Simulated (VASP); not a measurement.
ZnClF, a slab with vacuum:

```
CELL_PARAMETERS angstrom
3.35272 0.00000 0.00000
-1.67636 2.90354 0.00000
0.00000 0.00000 28.34942
ATOMIC_POSITIONS crystal
Zn 0.00000 0.00000 0.32354
F 0.33333 0.66667 0.35519
Cl 0.66667 0.33333 0.27368
```

Base run:

```yaml
Program: VASP 6.6.1
Functional: PBE
Potentials_or_basis: VASP PAW PBE potentials, release 64 (Zn, F, Cl)
Cutoff: 520 eV
k_mesh: 12 × 12 × 1
Occupations: gaussian, width 0.01 eV
Spin: no spin polarisation
```

Its results: band gap on the k mesh 3.49 eV, direct; largest force 0.316 eV/Å.

Task: The run is repeated on the same cell with these changes: functional from PBE to r2SCAN. What comes out?

Result: Band gap on the k mesh 4.12 eV, direct; largest force 0.034 eV/Å.

r2SCAN gives the wider gap, since meta-GGAs in the generalised Kohn-Sham scheme recover part of the derivative discontinuity.

Caveats: the PAW data sets were made with another functional, which shifts forces and pressure a little (some runs).

A k mesh can miss the band edges.

Wall times with 3 atoms in the input: PBE single point, 3.2 min; r2SCAN single point, 9 min. They ran on one MPI rank of Intel Xeon 6975P-C. Launch command: `mpirun -np 1 vasp_std > vasp.out`. Each time covers all that its run computed. The hosts were shared, so the times are rough.
